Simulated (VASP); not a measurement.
A run of VASP 6.6.1 is set up as follows.

File INCAR:

```
SYSTEM = AsP
  PREC = Accurate
  ENCUT = 400
  EDIFF = 1E-6
  ISMEAR = 0
  SIGMA = 0.02
  LREAL = .False.
  LASPH = .True.
  NELM = 120
  ALGO = Normal
  ISIF = 2
  LWAVE = .False.
  LCHARG = .False.
  LDIPOL = .True.
  IDIPOL = 3
  DIPOL = 0.5 0.5 0.500
  GGA = PE
  IVDW = 12
  NBANDS = 12
  GGA_COMPAT = .False.
  NELMDL = -8
```

File KPOINTS:

```
regular mesh
0
Gamma
  9 9 1
  0 0 0
```

File POSCAR:

```
AsP
1.0
    3.2570000000      0.0000000000      0.0000000000
   -1.6285000000      2.8206447401      0.0000000000
    0.0000000000      0.0000000000     28.0000000000
P As
1 1
Direct
    0.3333333333      0.6666666667      0.5202678571
    0.6666666667      0.3333333333      0.4797321429
```

Potentials or basis: VASP PAW PBE potentials, release 64 (P, As).

Command:

```sh
$ cat potpaw_PBE.64/P/POTCAR potpaw_PBE.64/As/POTCAR > POTCAR
$ mpirun -np 1 vasp_std > vasp.out
```

Task: Estimate the band gap on the k mesh.

Result: 1.53 eV (least direct gap 1.91 eV).

Task: Predict the largest force.

Result: 4.338 eV/Å.

Task: What does it give for the dispersion energy per atom?

Result: -0.237 eV.

Forces on the atoms (eV/Å):
```
P    0.000  0.000  4.338
As   0.000  0.000 -4.338
```

The PBE+D3(BJ) single point behind this (2 atoms in its input) took 87 s of wall time on one MPI rank of Intel Xeon 8259CL. The host was shared with other jobs, which can slow a run.
